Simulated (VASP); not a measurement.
# Fe (Im-3m) in VASP: single point with PBE

Aim: the single point of Fe with PBE.

Everything below comes from runs of VASP 6.6.1. Logs are shortened: lines on timing, memory, paths and dates and some standing lists are left out, and cuts for length are marked.

## (1) The cell of the first run

It takes space group Im-3m (No. 229, cubic). The conventional cell has a = 2.831 Å, b = 2.831 Å, c = 2.831 Å, α = 90.00°, β = 90.00°, γ = 90.00°. Within 3.2 Å of Fe (site symmetry m-3m) lie 14 Fe at 2.45 to 2.83 Å.

## (2) Single point, PBE, collinear spin, ferromagnetic start

The input, INCAR:

```
PREC = Accurate ; ENCUT = 600
EDIFF = 1E-6 ; ISMEAR = 0
SIGMA = 0.1 ; LREAL = F
LASPH = T ; NELM = 200
ALGO = Normal ; ISIF = 2
LWAVE = F ; LCHARG = F
ISPIN = 2 ; MAGMOM = 2.25
LORBIT = 11 ; LMAXMIX = 4
GGA = PE ; NBANDS = 14
GGA_COMPAT = F
```

The input, KPOINTS:

```
Automatic mesh
0
Gamma
  20 20 20
```

The input, POSCAR:

```
Fe
1.0
   -1.4157143811      1.4157143811      1.4157143811
    1.4157143811     -1.4157143811      1.4157143811
    1.4157143811      1.4157143811     -1.4157143811
Fe
1
Direct
    0.0000000000      0.0000000000      0.0000000000
```

Potentials or basis: VASP PAW PBE potentials, release 64 (Fe).

Run with:

```bash
$ cat potpaw_PBE.64/Fe/POTCAR > POTCAR
$ mpirun -np 1 vasp_std > vasp.out
```

OUTCAR:

```text
PREC = Accurate
   ENCUT = 600
   EDIFF = 1E-6
   ISMEAR = 0
   LREAL = F
   LASPH = T
   NELM = 200
   ISIF = 2
   ISPIN = 2
   LORBIT = 11
   GGA = PE

 ion  position               nearest neighbor table
   1  0.000  0.000  0.000-

  LATTYP: Found a body centered cubic cell.
 ALAT       =     2.8314287622

  Lattice vectors:

 A1 = (  -1.4157143811,   1.4157143811,   1.4157143811)
 A2 = (   1.4157143811,  -1.4157143811,   1.4157143811)
 A3 = (   1.4157143811,   1.4157143811,  -1.4157143811)

Analysis of symmetry for initial positions (statically):
=====================================================================
 Subroutine PRICEL returns:
 Original cell was already a primitive cell.

 Routine SETGRP: Setting up the symmetry group for a
 body centered cubic supercell.

 Subroutine GETGRP returns: Found 48 space group operations
 (whereof 48 operations were pure point group operations)
 out of a pool of 48 trial point group operations.

The static configuration has the point symmetry O_h .

Analysis of symmetry for dynamics (positions and initial velocities):
=====================================================================
 Subroutine PRICEL returns:
 Original cell was already a primitive cell.

 Routine SETGRP: Setting up the symmetry group for a
 body centered cubic supercell.

 Subroutine GETGRP returns: Found 48 space group operations
 (whereof 48 operations were pure point group operations)
 out of a pool of 48 trial point group operations.

The dynamic configuration has the point symmetry O_h .

Analysis of structural, dynamic, and magnetic symmetry:
=====================================================================
 Subroutine PRICEL returns:
 Original cell was already a primitive cell.

 Routine SETGRP: Setting up the symmetry group for a
 body centered cubic supercell.

 Subroutine GETGRP returns: Found 48 space group operations
 (whereof 48 operations were pure point group operations)
 out of a pool of 48 trial point group operations.

The overall configuration has the point symmetry O_h .

 Subroutine INISYM returns: Found 48 space group operations
 (whereof 48 operations are pure point group operations),
 and found     1 'primitive' translations

----------------------------------------------------------------------------------------

                                     Primitive cell

  volume of cell :      11.3498

  direct lattice vectors                    reciprocal lattice vectors
[... 123 lines left out ...]
 number of electron       8.0000006 magnetization       2.1957504

 Free energy of the ion-electron system (eV)
  ---------------------------------------------------
  ext. energy  EPLUGINS =         0.00000000
  ---------------------------------------------------
  free energy    TOTEN  =        -8.24473841 eV

  energy without entropy =       -8.23940982  energy(sigma->0) =       -8.24207412

 E-fermi :   5.8294     XC(G=0): -13.1224

 val. band max:        5.8281371704   @ k =  -0.4500  -0.4500   0.3000
 cond. band min:       5.8315345335   @ k =  -0.4000   0.5000   0.1500
 fundamental gap:      0.0033973631
 Fermi energy:         5.8293533151

 spin component 1

 k-point     1 :       0.0000    0.0000    0.0000
  band No.  band energies     occupation
      1      -2.6053      1.00000
      2       3.5231      1.00000
      3       3.5231      1.00000
      4       3.5231      1.00000
      5       4.7358      1.00000
      6       4.7358      1.00000
      7      30.8652      0.00000
      8      30.8652      0.00000
      9      30.8652      0.00000
     10      35.9545      0.00000
     11      35.9545      0.00000
     12      38.2592      0.00000
     13      38.2592      0.00000
     14      38.2592      0.00000
[... 379 lines left out ...]
      3       3.2637      1.00000
      4       4.5678      1.00000
      5       4.9350      1.00000
      6       5.5410      0.99998
      7      19.5296      0.00000
      8      24.0136      0.00000
      9      27.4962      0.00000
     10      30.9531      0.00000
     11      35.3649      0.00000
     12      36.8508      0.00000
     13      42.5464      0.00000
     14      44.6225      0.00000

 [... further k-points ...]

 spin component 2

 k-point     1 :       0.0000    0.0000    0.0000
  band No.  band energies     occupation
      1      -2.4371      1.00000
      2       5.4376      1.00000
      3       5.4378      1.00000
      4       5.4378      1.00000
      5       7.4934      0.00000
      6       7.4935      0.00000
      7      30.6138      0.00000
      8      30.6138      0.00000
      9      30.6138      0.00000
     10      36.1506      0.00000
     11      36.1506      0.00000
     12      38.9182      0.00000
     13      38.9182      0.00000
     14      38.9182      0.00000
[... 379 lines left out ...]
      3       4.8785      1.00000
      4       7.0867      0.00000
      5       7.5013      0.00000
      6       7.7507      0.00000
      7      20.2816      0.00000
      8      24.4144      0.00000
      9      28.0656      0.00000
     10      31.1764      0.00000
     11      35.8634      0.00000
     12      37.1853      0.00000
     13      42.7735      0.00000
     14      45.0766      0.00000

 [... further k-points ...]

------------------------ aborting loop because EDIFF is reached ----------------------------------------

  FORCE on cell =-STRESS in cart. coord.  units (eV):
  Direction    XX          YY          ZZ          XY          YZ          ZX
  --------------------------------------------------------------------------------------
  -------------------------------------------------------------------------------------
  Total        0.0078061      0.0078061      0.0078061      0.0000000     -0.0000000      0.0000000
  in kB        1.1019458      1.1019458      1.1019458      0.0000000     -0.0000000      0.0000000
  external PRESSURE =       1.1019458 kB  Pullay stress =       0.0000000 kB

 VOLUME and BASIS-vectors are now :
 -----------------------------------------------------------------------------
  energy-cutoff  :      600.00
  volume of cell :       11.35
      direct lattice vectors                 reciprocal lattice vectors
    -1.415714381  1.415714381  1.415714381     0.000000000  0.353178584  0.353178584
     1.415714381 -1.415714381  1.415714381     0.353178584  0.000000000  0.353178584
     1.415714381  1.415714381 -1.415714381     0.353178584  0.353178584  0.000000000

 POSITION                                       TOTAL-FORCE (eV/Angst)
 -----------------------------------------------------------------------------------
      0.00000      0.00000      0.00000        -0.000000      0.000000      0.000000
 -----------------------------------------------------------------------------------
    total drift:                                0.000000     -0.000000      0.000000

  FREE ENERGIE OF THE ION-ELECTRON SYSTEM (eV)
  ---------------------------------------------------
  free  energy   TOTEN  =        -8.2447384085 eV

  energy  without entropy=       -8.2394098247  energy(sigma->0) =       -8.24207412

 total charge

# of ion       s       p       d       tot
------------------------------------------
    1        0.488   0.543   6.240   7.270

 magnetization (x)

# of ion       s       p       d       tot
------------------------------------------
    1       -0.013  -0.056   2.261   2.192
```

OSZICAR:

```text
N       E                     dE             d eps       ncg     rms          rms(c)
DAV:   1     0.244559173471E+02    0.24456E+02   -0.41556E+03 15508   0.770E+02
DAV:   2    -0.818390274031E+01   -0.32640E+02   -0.30093E+02 15704   0.138E+02
DAV:   3    -0.927751637347E+01   -0.10936E+01   -0.10821E+01 17336   0.257E+01
DAV:   4    -0.928133241154E+01   -0.38160E-02   -0.38157E-02 16666   0.137E+00
DAV:   5    -0.928134971355E+01   -0.17302E-04   -0.17303E-04 17510   0.951E-02    0.114E+01
DAV:   6    -0.833312820224E+01    0.94822E+00   -0.10443E+01 18218   0.377E+01    0.557E+00
DAV:   7    -0.825865309504E+01    0.74475E-01   -0.69950E-01 17762   0.937E+00    0.335E+00
DAV:   8    -0.825178544828E+01    0.68676E-02   -0.86568E-03 17218   0.533E-01    0.143E+00
DAV:   9    -0.824479850212E+01    0.69869E-02   -0.87987E-03 19448   0.484E-01    0.361E-01
DAV:  10    -0.824470746375E+01    0.91038E-04   -0.67951E-04 17138   0.290E-01    0.106E-01
DAV:  11    -0.824473634827E+01   -0.28885E-04   -0.20329E-04 17006   0.122E-01    0.405E-02
DAV:  12    -0.824473821896E+01   -0.18707E-05   -0.64362E-06 16976   0.305E-02    0.116E-02
DAV:  13    -0.824473840848E+01   -0.18952E-06   -0.54965E-07 10510   0.540E-03
   1 F= -.82447384E+01 E0= -.82420741E+01  d E =-.532858E-02  mag=     2.1951
```

stdout:

```text
POSCAR found type information on POSCAR Fe
 POSCAR found :  1 types and       1 ions
 scaLAPACK will be used
 LDA part: xc-table for (Slater+PW92), standard interpolation
 POSCAR, INCAR and KPOINTS ok, starting setup
 FFT: planning ... GRIDC
 FFT: planning ... GRID_SOFT
 FFT: planning ... GRID
 WAVECAR not read
 entering main loop
```

Run time: 82 s. Hardware: 1 thread of Intel Xeon 8481C, shared host; peak memory 0.19 GiB.

Results:

| Quantity | Value |
| --- | --- |
| Free energy | -8.2447 eV |
| Pressure | 0.1 GPa |
| Net moment | 2.20 μB per cell |
| Site moments | Fe +2.19 μB |
| Valence electrons inside the program's atomic spheres | Fe 7.27 |
